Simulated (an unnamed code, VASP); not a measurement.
**Two plane-wave programs on H4C**

```
CELL_PARAMETERS angstrom
7.89124 0.00000 0.00000
0.00000 7.89124 0.00000
0.00000 0.00000 7.89124
ATOMIC_POSITIONS crystal
C 0.54169 0.36869 0.96162
C 0.73317 0.11085 0.37710
C 0.23692 0.99174 0.07978
C 0.94429 0.39776 0.13143
C 0.32681 0.22891 0.62721
C 0.90802 0.73539 0.38433
H 0.56995 0.28118 0.86013
H 0.40963 0.40850 0.95304
H 0.62295 0.47842 0.94886
H 0.56206 0.30511 0.08159
H 0.69709 0.23463 0.42632
H 0.72045 0.01521 0.47511
H 0.86408 0.11424 0.33361
H 0.65175 0.07771 0.27076
H 0.12818 0.96948 0.99815
H 0.20100 0.97058 0.21106
H 0.28003 0.12154 0.06443
H 0.33868 0.90550 0.04523
H 0.00585 0.40728 0.25411
H 0.82179 0.33921 0.14869
H 0.02118 0.32040 0.04730
H 0.92647 0.52369 0.07842
H 0.22143 0.16094 0.56964
H 0.29764 0.25036 0.75929
H 0.34824 0.35166 0.56611
H 0.44389 0.15503 0.61918
H 0.84242 0.78731 0.27493
H 0.82098 0.65501 0.45508
H 0.95271 0.83789 0.46405
H 0.01481 0.66132 0.34165
```

Alike in both runs: functional r2SCAN; dispersion D3(BJ); k mesh 1 × 1 × 1; occupations fermi-dirac, width 0.02 eV; no spin polarisation.

The unnamed code relaxed the structure, and its values are those at the end. VASP's run is a single point on that final structure, the one shown.

|  | VASP | unnamed code |
| --- | --- | --- |
| version | VASP 6.6.1 | unnamed code |
| potentials or method | VASP PAW PBE potentials, release 64 (C, H) | scalar-relativistic, plane waves, PAW |
| plane-wave cutoff (eV) | 520 | 500 |
| valence electrons in the cell | 48 | 48 |

The unnamed code gave:

- gap on the k mesh at the Fermi level (eV): 7.97
- rms of the force components (eV/Å): 0.082

Problem. Estimate VASP's values.

Solution. gap on the k mesh at the Fermi level (eV): 7.98; rms of the force components (eV/Å): 0.087.

VASP's potentials were made for PBE, not for r2SCAN. The unnamed code's warnings: dispersion damping borrowed, xc potential rough in thin density.

Time and hardware:

- unnamed code: 142 s of wall time on 1 thread of an Arm Neoverse V1, started by `dft run input.yaml --threads 1 --pin off --max-ram 3072MiB --backend cpu --events-out ev --progress --plain --runs-dir out`.

Each time is that of a single run on a shared host, so it is rough. The unnamed code's time covers its whole relaxation, of 3 steps. The unnamed code was a development build. These times show the scale of the cost.
